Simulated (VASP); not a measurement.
# NiCl (Pm-3m) in VASP: a series of runs

Aim: see how the results for NiCl move with the level of theory and the settings. Levels: r2SCAN, r2SCAN+U. Tasks: single point, relaxation of cell and atoms.

All numbers are computed with VASP 6.6.1; they aren't measurements. Logs are shortened: lines on timing, memory, paths and dates and some standing lists are left out, and cuts for length are marked.

## 1. The cell of the first run

The structure is cubic, space group Pm-3m (No. 221). Conventional cell: a = 3.059 Å, b = 3.059 Å, c = 3.059 Å, α = 90.00°, β = 90.00°, γ = 90.00°. Ni (site symmetry m-3m) has 8 Cl at 2.65 Å and 6 Ni at 3.06 Å within 3.5 Å. Within 3.5 Å of Cl (site symmetry m-3m) lie 8 Ni at 2.65 Å and 6 Cl at 3.06 Å.

## 2. Single point, r2SCAN

Contents of POSCAR:

```
NiCl
1.0
    3.0590213962      0.0000000000      0.0000000000
    0.0000000000      3.0590213962      0.0000000000
    0.0000000000      0.0000000000      3.0590213962
Ni Cl
1 1
Direct
    0.5000000000      0.5000000000      0.5000000000
    0.0000000000      0.0000000000      0.0000000000
```

Contents of INCAR.step1:

```
PREC = Accurate ; ENCUT = 660
ISMEAR = -1 ; SIGMA = 0.1
LREAL = False ; LASPH = True
NELM = 120 ; NBANDS = 16
GGA = PE ; ALGO = Normal
EDIFF = 1E-5 ; LWAVE = True
LCHARG = False ; GGA_COMPAT = False
```

Contents of INCAR.step2:

```
PREC = Accurate ; ENCUT = 660
EDIFF = 1E-6 ; ISMEAR = -1
SIGMA = 0.1 ; LREAL = False
LASPH = True ; NELM = 120
ALGO = Normal ; ISIF = 2
LWAVE = False ; LCHARG = False
METAGGA = R2SCAN ; LMIXTAU = True
NBANDS = 16 ; ISTART = 1
GGA_COMPAT = False
```

Contents of KPOINTS:

```
regular mesh
0
Gamma
  8 8 8
```

Potentials or basis: VASP PAW PBE potentials, release 64 (Ni, Cl).

Command:

```bash
cat potpaw_PBE.64/Ni/POTCAR potpaw_PBE.64/Cl/POTCAR > POTCAR
cp INCAR.step1 INCAR
mpirun -np 1 vasp_std > vasp.out
cp INCAR.step2 INCAR
mpirun -np 1 vasp_std > vasp.out
```

OUTCAR:

```text
PREC = Accurate
   ENCUT = 660
   EDIFF = 1E-6
   ISMEAR = -1
   LREAL = False
   LASPH = True
   NELM = 120
   ISIF = 2
   METAGGA = R2SCAN
   ISTART = 1

 ion  position               nearest neighbor table
   1  0.500  0.500  0.500-   2 2.65   2 2.65   2 2.65   2 2.65   2 2.65   2 2.65   2 2.65   2 2.65

   2  0.000  0.000  0.000-   1 2.65   1 2.65   1 2.65   1 2.65   1 2.65   1 2.65   1 2.65   1 2.65

  LATTYP: Found a simple cubic cell.
 ALAT       =     3.0590213962

  Lattice vectors:

 A1 = (   3.0590213962,   0.0000000000,   0.0000000000)
 A2 = (   0.0000000000,   3.0590213962,   0.0000000000)
 A3 = (   0.0000000000,   0.0000000000,   3.0590213962)

Analysis of symmetry for initial positions (statically):
=====================================================================
 Subroutine PRICEL returns:
 Original cell was already a primitive cell.

 Routine SETGRP: Setting up the symmetry group for a
 simple cubic supercell.

 Subroutine GETGRP returns: Found 48 space group operations
 (whereof 48 operations were pure point group operations)
 out of a pool of 48 trial point group operations.

The static configuration has the point symmetry O_h .

Analysis of symmetry for dynamics (positions and initial velocities):
=====================================================================
 Subroutine PRICEL returns:
 Original cell was already a primitive cell.

 Routine SETGRP: Setting up the symmetry group for a
 simple cubic supercell.

 Subroutine GETGRP returns: Found 48 space group operations
 (whereof 48 operations were pure point group operations)
 out of a pool of 48 trial point group operations.

The dynamic configuration has the point symmetry O_h .

 Subroutine INISYM returns: Found 48 space group operations
 (whereof 48 operations are pure point group operations),
 and found     1 'primitive' translations

----------------------------------------------------------------------------------------

                                     Primitive cell

  volume of cell :      28.6251

  direct lattice vectors                    reciprocal lattice vectors
     3.059021396  0.000000000  0.000000000     0.326901931  0.000000000  0.000000000
[... 75 lines left out ...]
   NGXF,Y,Z  is equivalent  to a cutoff of  30.43, 30.43, 30.43 a.u.
 SYSTEM =  unknown system
   PREC   = accura    normal or accurate (medium, high low for compatibility)
   ISTART =      1    job   : 0-new  1-cont  2-samecut
   ICHARG =      0    charge: 1-file 2-atom 10-const
   ISPIN  =      1    spin polarized calculation?
   LNONCOLLINEAR =      F non collinear calculations
   LSORBIT =      F    spin-orbit coupling
   LASPH  =      T    aspherical Exc in radial PAW
   ENCUT  =  660.0 eV  48.51 Ry    6.96 a.u.   6.41  6.41  6.41*2*pi/ulx,y,z
   NELM   =    120;   NELMIN=  2; NELMDL=  0     # of ELM steps
   EDIFF  = 0.1E-05   stopping-criterion for ELM
   LREAL  =      F    real-space projection
   EDIFFG = 0.1E-04   stopping-criterion for IOM
   NSW    =      0    number of steps for IOM
   IBRION =     -1    ionic relax: 0-MD 1-quasi-New 2-CG
   NFREE  =      0    steps in history (QN), initial steepest desc. (CG)
   ISIF   =      2    stress and relaxation
   ISYM   =      2    0-nonsym 1-usesym 2-fastsym
   POTIM  = 0.5000    time-step for ionic-motion
   TEBEG  =    0.0;   TEEND  =   0.0 temperature during run
   PSTRESS=    0.0 pullay stress
   NELECT =      17.0000    total number of electrons
   NUPDOWN=      -1.0000    fix difference up-down
   EMIN   =  10.00;   EMAX   =-10.00  energy-range for DOS
   EFERMI =   0.00;   METHOD = LEGACY
   ISMEAR =    -1;   SIGMA  =   0.10  broadening in eV -4-tet -1-fermi 0-gaus
   EFERMI_NEDOS =   21; number of points for ismear=-14 and -15
   IALGO  =     38    algorithm
   IMIX   =      4    mixing-type and parameters
     AMIX     =   0.40;   BMIX     =  1.00
     AMIX_MAG =   1.60;   BMIX_MAG =  1.00
  volume/ion in A,a.u.               =      14.31        96.59
  Fermi-wavevector in a.u.,A,eV,Ry     =   1.376075  2.600404 25.763735  1.893581
  Thomas-Fermi vector in A             =   2.501352
   LORBIT       =      0    0 simple, 1 ext, 2 COOP (PROOUT), +10 PAW based schemes
   METAGGA = R2SCAN    functional components
   LHFCALC =     F    Hartree Fock is set to
   AEXX    =    0.0000 exact exchange contribution
   IVDW    =     0    specifies the selected vdW correction
   LEPSILON=     F    determine dielectric tensor
   LRPA    =     F    only Hartree local field effects (RPA)
 non-spin polarized calculation
  energy-cutoff  :      660.00
  volume of cell :       28.63
 maximum number of plane-waves:      1141
 NGX is ok and might be reduce to    28

 number of electron      16.9999996 magnetization

 Free energy of the ion-electron system (eV)
  ---------------------------------------------------
  ext. energy  EPLUGINS =         0.00000000
  ---------------------------------------------------
  free energy    TOTEN  =       -17.39563669 eV

  energy without entropy =      -17.28094515  energy(sigma->0) =      -17.33829092

 E-fermi :   7.7026     XC(G=0): -12.1085

 val. band max:        7.6290412358   @ k =   0.5000   0.5000   0.3750
 cond. band min:       7.7117771332   @ k =   0.3750   0.2500   0.1250
 fundamental gap:      0.0827358973
 Fermi energy:         7.7026120279

 k-point     1 :       0.0000    0.0000    0.0000
  band No.  band energies     occupation
      1     -11.1604      2.00000
      2       3.8932      2.00000
      3       3.8932      2.00000
      4       3.8932      2.00000
      5       5.7096      2.00000
      6       5.7096      2.00000
[... 433 lines left out ...]
      3       0.9827      2.00000
      4       3.9336      2.00000
      5       5.9892      2.00000
      6       6.7165      1.99990
[... 8 lines left out ...]
     15      22.4521      0.00000
     16      23.6729      0.00000

 [... further k-points ...]
[... 5 lines left out ...]
  --------------------------------------------------------------------------------------
  -------------------------------------------------------------------------------------
  Total        0.0020816      0.0020816      0.0020816      0.0000000     -0.0000000      0.0000000
  in kB        0.1165078      0.1165078      0.1165078      0.0000000     -0.0000000      0.0000000
  external PRESSURE =       0.1165078 kB  Pullay stress =       0.0000000 kB

 VOLUME and BASIS-vectors are now :
 -----------------------------------------------------------------------------
  energy-cutoff  :      660.00
  volume of cell :       28.63
      direct lattice vectors                 reciprocal lattice vectors
     3.059021396  0.000000000  0.000000000     0.326901931  0.000000000  0.000000000
     0.000000000  3.059021396  0.000000000     0.000000000  0.326901931  0.000000000
     0.000000000  0.000000000  3.059021396     0.000000000  0.000000000  0.326901931

 POSITION                                       TOTAL-FORCE (eV/Angst)
 -----------------------------------------------------------------------------------
      1.52951      1.52951      1.52951         0.000000      0.000000      0.000000
      0.00000      0.00000      0.00000         0.000000      0.000000      0.000000
 -----------------------------------------------------------------------------------
    total drift:                                0.000000      0.000000      0.000000

  FREE ENERGIE OF THE ION-ELECTRON SYSTEM (eV)
  ---------------------------------------------------
  free  energy   TOTEN  =       -17.3956366871 eV

  energy  without entropy=      -17.2809451498  energy(sigma->0) =      -17.33829092
```

OSZICAR.step1:

```text
N       E                     dE             d eps       ncg     rms          rms(c)
DAV:   1     0.919566920226E+02    0.91957E+02   -0.86234E+03  1120   0.138E+03
DAV:   2    -0.954420228067E+00   -0.92911E+02   -0.82275E+02  1304   0.259E+02
DAV:   3    -0.672459328899E+01   -0.57702E+01   -0.55836E+01  1376   0.629E+01
DAV:   4    -0.679744852832E+01   -0.72855E-01   -0.72799E-01  1352   0.710E+00
DAV:   5    -0.679888617308E+01   -0.14376E-02   -0.14375E-02  1424   0.109E+00    0.118E+01
DAV:   6    -0.682701395120E+01   -0.28128E-01   -0.20032E+00  1320   0.279E+01    0.766E+00
DAV:   7    -0.655635207226E+01    0.27066E+00   -0.93057E-01  1200   0.217E+01    0.397E+00
DAV:   8    -0.654549141893E+01    0.10861E-01   -0.26008E-02  1664   0.269E+00    0.109E+00
DAV:   9    -0.654573677567E+01   -0.24536E-03   -0.30746E-03  1280   0.462E-01    0.249E-01
DAV:  10    -0.654571629088E+01    0.20485E-04   -0.34380E-04  1400   0.188E-01    0.472E-02
DAV:  11    -0.654570857312E+01    0.77178E-05   -0.33329E-05  1264   0.546E-02
   1 F= -.65457086E+01 E0= -.64853721E+01  d E =-.120673E+00
```

It took 2.5 min on 1 thread of Intel Xeon 8259CL, shared host; peak memory 0.18 GiB.

Results:

```yaml
Free_energy: -17.3956 eV
Pressure: 0.0 GPa
Band_gap_on_the_k_mesh: zero (an odd number of electrons rules out a gap without spin polarisation)
```

Levels at points of the mesh, in eV from the Fermi level:
```
           k point  band 6  band 7  band 8  band 9  band 10  band 11  band 12  band 13
(0.00, 0.00, 0.00)   -1.99   -0.67   -0.67   -0.67     0.73     7.93     7.93    15.59
(0.50, 0.00, 0.00)   -0.58   -0.47    0.25    0.25     4.82     6.59     8.22     9.29
(0.50, 0.50, 0.00)   -1.07   -1.07   -0.91   -0.37     1.80    10.00    10.00    10.21
(0.50, 0.50, 0.50)   -0.35    0.35    0.35    0.35     2.85     2.85     2.85     7.27
```

Caveat: the PAW data sets were made with another functional, which shifts forces and pressure a little; an odd number of electrons without spin polarisation forces a metal; a magnetic or distorted state may lie lower; the run has no spin polarisation; semilocal functionals often make such compounds metallic where correlation or magnetic order opens a gap, which also shifts bond lengths.

## 3. Relaxation of cell and atoms, r2SCAN

This run uses another cell than the first one, of 18.14 Å³/atom.

Contents of POSCAR:

```
NiCl
1.0
    3.3105420000      0.0000000000      0.0000000000
    0.0000000000      3.3105420000      0.0000000000
    0.0000000000      0.0000000000      3.3105420000
Ni Cl
1 1
Direct
    0.5000000000      0.5000000000      0.5000000000
    0.0000000000      0.0000000000      0.0000000000
```

Contents of INCAR.step1:

```
SYSTEM = NiCl
  ALGO = Normal
  EDIFF = 1E-5
  EDIFFG = -0.005
  ENCUT = 660
  GGA = PE
  GGA_COMPAT = .FALSE.
  IBRION = 2
  ISIF = 3
  ISMEAR = -1
  LASPH = .TRUE.
  LCHARG = .FALSE.
  LREAL = .FALSE.
  LWAVE = .TRUE.
  NELM = 120
  NELMIN = 4
  NSW = 100
  PREC = Accurate
  SIGMA = 0.1
```

Contents of INCAR.step2:

```
SYSTEM = NiCl
  ALGO = Normal
  EDIFF = 1E-7
  EDIFFG = -0.01
  ENCUT = 660
  GGA_COMPAT = .FALSE.
  IBRION = 2
  ISIF = 3
  ISMEAR = -1
  ISTART = 1
  LASPH = .TRUE.
  LCHARG = .FALSE.
  LMIXTAU = .TRUE.
  LREAL = .FALSE.
  LWAVE = .FALSE.
  METAGGA = R2SCAN
  NELM = 120
  NELMIN = 4
  NSW = 60
  PREC = Accurate
  SIGMA = 0.1
```

Contents of KPOINTS:

```
k-points
0
G
  5 5 5
  0 0 0
```

Potentials or basis: VASP PAW PBE potentials, release 64 (Ni, Cl).

Command:

```bash
cat potpaw_PBE.64/Ni/POTCAR potpaw_PBE.64/Cl/POTCAR > POTCAR
cp INCAR.step1 INCAR
mpirun -np 1 vasp_std > vasp.out
cp INCAR.step2 INCAR
mpirun -np 1 vasp_std > vasp.out
```

OUTCAR:

```text
SYSTEM = NiCl
   EDIFF = 1E-7
   EDIFFG = -0.01
   ENCUT = 660
   IBRION = 2
   ISIF = 3
   ISMEAR = -1
   ISTART = 1
   LASPH = .TRUE.
   LREAL = .FALSE.
   METAGGA = R2SCAN
   NELM = 120
   NELMIN = 4
   NSW = 60
   PREC = Accurate

 ion  position               nearest neighbor table
   1  0.500  0.500  0.500-   2 2.87   2 2.87   2 2.87   2 2.87   2 2.87   2 2.87   2 2.87   2 2.87

   2  0.000  0.000  0.000-   1 2.87   1 2.87   1 2.87   1 2.87   1 2.87   1 2.87   1 2.87   1 2.87

  LATTYP: Found a simple cubic cell.
 ALAT       =     3.3105420000

  Lattice vectors:

 A1 = (   3.3105420000,   0.0000000000,   0.0000000000)
 A2 = (   0.0000000000,   3.3105420000,   0.0000000000)
 A3 = (   0.0000000000,   0.0000000000,   3.3105420000)

[... 168 lines left out ...]
  Total       -2.3262512     -2.3262512     -2.3262512      0.0000000      0.0000000     -0.0000000
  in kB     -102.7235169   -102.7235169   -102.7235169      0.0000000      0.0000000     -0.0000000
  external PRESSURE =    -102.7235169 kB  Pullay stress =       0.0000000 kB
[... 95 lines left out ...]
--------------------------------------- Ionic step        4  -------------------------------------------

 number of electron      16.9999996 magnetization

 Free energy of the ion-electron system (eV)
  ---------------------------------------------------
  ext. energy  EPLUGINS =         0.00000000
  ---------------------------------------------------
  free energy    TOTEN  =       -17.39486528 eV

  energy without entropy =      -17.28015420  energy(sigma->0) =      -17.33750974

 E-fermi :   7.7129     XC(G=0): -12.1013

 val. band max:        7.6074425941   @ k =   0.4000   0.2000   0.0000
 cond. band min:       7.7235549771   @ k =   0.4000   0.4000   0.2000
 fundamental gap:      0.1161123830
 Fermi energy:         7.7128967746

 k-point     1 :       0.0000    0.0000    0.0000
  band No.  band energies     occupation
      1     -11.1604      2.00000
      2       3.8878      2.00000
      3       3.8878      2.00000
      4       3.8878      2.00000
      5       5.7006      2.00000
      6       5.7006      2.00000
      7       7.0236      1.99797
      8       7.0236      1.99797
      9       7.0236      1.99797
     10       8.4139      0.00180
     11      15.6279      0.00000
     12      15.6279      0.00000
[... 162 lines left out ...]
  FREE ENERGIE OF THE ION-ELECTRON SYSTEM (eV)
  ---------------------------------------------------
  free  energy   TOTEN  =       -17.3948652764 eV

  energy  without entropy=      -17.2801542046  energy(sigma->0) =      -17.33750974

 reached required accuracy - stopping structural energy minimisation
```

OUTCAR.step1:

```text
SYSTEM = NiCl
   EDIFF = 1E-5
   EDIFFG = -0.005
   ENCUT = 660
   GGA = PE
   IBRION = 2
   ISIF = 3
   ISMEAR = -1
   LASPH = .TRUE.
   LREAL = .FALSE.
   NELM = 120
   NELMIN = 4
   NSW = 100
   PREC = Accurate

[... 265 lines left out ...]
      1     -10.3347      2.00000
      2       4.0439      2.00000
      3       4.0439      2.00000
      4       4.0439      2.00000
      5       5.6170      2.00000
      6       5.6170      2.00000
      7       6.8324      1.99772
      8       6.8324      1.99772
      9       6.8324      1.99772
     10       7.6508      0.39377
     11      15.0746      0.00000
     12      15.0746      0.00000
[... 162 lines left out ...]
  FREE ENERGIE OF THE ION-ELECTRON SYSTEM (eV)
  ---------------------------------------------------
  free  energy   TOTEN  =        -6.5443148439 eV

  energy  without entropy=       -6.4190552331  energy(sigma->0) =       -6.48168504

 reached required accuracy - stopping structural energy minimisation
```

Wall time 4.6 min (1 thread of Intel Xeon 8259CL, shared host); peak memory 0.17 GiB.

Results:

| Quantity | Value |
| --- | --- |
| Free energy | -17.3949 eV |
| Relaxed volume | 14.32 Å³/atom |
| Relaxed cell | a = 3.060 Å, b = 3.060 Å, c = 3.060 Å, α = 90.00°, β = 90.00°, γ = 90.00° |
| Space group after relaxing (to 0.1 Å) | Pm-3m (No. 221) |
| Energy gained by relaxing | 155.5 meV/atom |
| Ionic steps | 4 |
| Pressure after relaxing | 0.1 GPa |
| Band gap on the k mesh | zero (an odd number of electrons rules out a gap without spin polarisation) |

Step by step:
```
step  energy change (eV)  largest force (eV/Å)  pressure (GPa)  volume (Å³)
   1              0.0000                0.0000          -10.27        36.28
   2             -0.2855                0.0000           -4.23        30.51
   3             -0.3108                0.0000           -0.43        28.83
   4             -0.3110                0.0000            0.09        28.65
```

Final structure:
```
Ni Cl
1.0
     3.05989    0.00000    0.00000
     0.00000    3.05989    0.00000
     0.00000    0.00000    3.05989
Ni Cl
1 1
Direct
  0.50000 0.50000 0.50000
  0.00000 0.00000 0.00000
```

Caveat: the k points lie up to 0.41 Å⁻¹ apart in the final cell, too coarse for converged energies and pressures of a metal; the volume moved by over 15 % at a fixed basis, so the end points are rough; the PAW data sets were made with another functional, which shifts forces and pressure a little; an odd number of electrons without spin polarisation forces a metal; a magnetic or distorted state may lie lower; the run has no spin polarisation; semilocal functionals often make such compounds metallic where correlation or magnetic order opens a gap, which also shifts bond lengths. With open d or f shells a metallic result of r2SCAN can be an artefact of self-interaction; +U or a hybrid may open a gap.

## 4. Relaxation of cell and atoms, r2SCAN

This run uses another cell than the first one, of 18.14 Å³/atom.

POSCAR is that of step 3.

Contents of INCAR.step1:

```
PREC = Accurate ; ENCUT = 660
ISMEAR = -1 ; SIGMA = 0.1
LREAL = F ; LASPH = T
NELM = 120 ; GGA = PE
ALGO = Normal ; EDIFF = 1E-5
LWAVE = T ; LCHARG = F
GGA_COMPAT = F ; IBRION = 2
ISIF = 3 ; EDIFFG = -0.005
NELMIN = 4 ; NSW = 100
```

Contents of INCAR.step2:

```
PREC = Accurate ; ENCUT = 660
EDIFF = 1E-7 ; ISMEAR = -1
SIGMA = 0.1 ; LREAL = F
LASPH = T ; NELM = 120
ALGO = Normal ; ISIF = 3
LWAVE = F ; LCHARG = F
METAGGA = R2SCAN ; LMIXTAU = T
IBRION = 2 ; NSW = 60
EDIFFG = -0.01 ; ISTART = 1
GGA_COMPAT = F ; NELMIN = 4
```

Contents of KPOINTS:

```
Automatic mesh
0
Gamma
  5 5 5
```

Command:

```bash
cat potpaw_PBE.64/Ni/POTCAR potpaw_PBE.64/Cl/POTCAR > POTCAR
cp INCAR.step1 INCAR
mpirun -np 1 vasp_std > vasp.out
cp INCAR.step2 INCAR
mpirun -np 1 vasp_std > vasp.out
```

Wall time 4.4 min (1 thread of Intel Xeon 8259CL, shared host); peak memory 0.17 GiB.

Results (log left out):

* Free energy: -17.3949 eV
* Relaxed volume: 14.32 Å³/atom
* Relaxed cell: a = 3.060 Å, b = 3.060 Å, c = 3.060 Å, α = 90.00°, β = 90.00°, γ = 90.00°
* Space group after relaxing (to 0.1 Å): Pm-3m (No. 221)
* Energy gained by relaxing: 155.5 meV/atom
* Ionic steps: 4
* Pressure after relaxing: 0.1 GPa
* Band gap on the k mesh: zero (an odd number of electrons rules out a gap without spin polarisation)

The path:
```
step  energy change (eV)  largest force (eV/Å)  pressure (GPa)  volume (Å³)
   1              0.0000                0.0000          -10.27        36.28
   2             -0.2855                0.0000           -4.23        30.51
   3             -0.3108                0.0000           -0.43        28.83
   4             -0.3110                0.0000            0.09        28.65
```

Final structure:
```
CELL_PARAMETERS angstrom
3.05989 0.00000 0.00000
0.00000 3.05989 0.00000
0.00000 0.00000 3.05989
ATOMIC_POSITIONS crystal
Ni 0.50000 0.50000 0.50000
Cl 0.00000 0.00000 0.00000
```

Levels at points of the mesh, in eV from the Fermi level:
```
           k point  band 7  band 8  band 9  band 10  band 11  band 12
(0.00, 0.00, 0.00)   -0.69   -0.69   -0.69     0.70     7.92     7.92
```

Caveat: the k points lie up to 0.41 Å⁻¹ apart in the final cell, too coarse for converged energies and pressures of a metal; the volume moved by over 15 % at a fixed basis, so the end points are rough; the PAW data sets were made with another functional, which shifts forces and pressure a little; an odd number of electrons without spin polarisation forces a metal; a magnetic or distorted state may lie lower; the run has no spin polarisation; semilocal functionals often make such compounds metallic where correlation or magnetic order opens a gap, which also shifts bond lengths.

(Part 1 of 2 ends here.)

The gap in the log of VASP goes by the Fermi energy; the results here count the filled bands.